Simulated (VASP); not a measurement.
**Al2Pt: electric field gradients with LDA**

The system is Al2Pt.

```
Al Pt
1.0
    -0.05910    2.92545    2.92545
     2.92545   -0.05910    2.92545
     2.92545    2.92545   -0.05910
Al Pt
2 1
Direct
  0.25000 0.25000 0.25000
  0.75000 0.75000 0.75000
  0.00000 0.00000 0.00000
```

This cell differs from its parent crystal: equal xy, yz and zx shear strains of -2 %.

```
Program                : VASP 6.6.1
Task                   : electric field gradients
Functional             : LDA
Potentials or basis    : VASP PAW LDA potentials, release 64 (Al, Pt)
Cutoff                 : 520 eV
k mesh                 : 12 × 12 × 12
Occupations            : fermi-dirac, width 0.08 eV
Spin                   : no spin polarisation
Dipole correction      : no
Further INCAR settings : ALGO = Normal; EDIFF = 1e-08; NBANDS = 15
```

- Pressure: -3.4 GPa
- Largest force: 0.269 eV/Å
- Band gap on the k mesh: zero (bands 8 and 9 overlap by 5.15 eV)
- Largest electric field gradient by atom: Al -2.7; Pt -14.7 V/Å²

Forces in eV/Å, atoms in the order of the input:
```
Al   0.155  0.155  0.155
Al  -0.155 -0.155 -0.155
Pt   0.000  0.000  0.000
```

Stress tensor (GPa, compression positive):
```
-3.43  1.86  1.86
 1.86 -3.43  1.86
 1.86  1.86 -3.43
```

Levels at points of the mesh, in eV from the Fermi level:
```tsv
k point	band 4	band 5	band 6	band 7	band 8	band 9	band 10	band 11	band 12	band 13
(0.00, 0.00, 0.00)	-5.10	-3.73	-3.73	2.73	3.68	3.68	4.16	5.27	5.27	5.54
(0.50, 0.00, 0.00)	-4.76	-3.73	-3.53	-3.51	1.00	1.13	3.76	5.02	5.21	5.52
(0.50, 0.50, 0.00)	-3.89	-3.79	-3.45	-3.24	-1.74	-1.46	2.99	3.43	8.07	10.61
(0.50, 0.50, 0.50)	-4.73	-3.88	-3.51	-3.51	0.82	0.82	3.49	4.96	4.96	5.08
```

Electric field gradients, principal values (V/Å²):
| atom | least | middle | greatest (by size) |
| --- | --- | --- | --- |
| 1 Al | 1.331 | 1.331 | -2.661 |
| 2 Al | 1.331 | 1.331 | -2.661 |
| 3 Pt | 7.350 | 7.350 | -14.699 |

Wall time 69 s on 1 thread of AMD EPYC 9R45 96-Core Processor (Zen 5), on a shared host, peak memory 0.24 GiB.

Caveat: the cell differs from its parent crystal (equal xy, yz and zx shear strains of -2 %); the cell stands under tension; without QUAD_EFG the Cq values of the log hold for a quadrupole moment of 1 mb, not for the nuclei; spin-orbit coupling is left out, which moves the levels of the heavy elements.
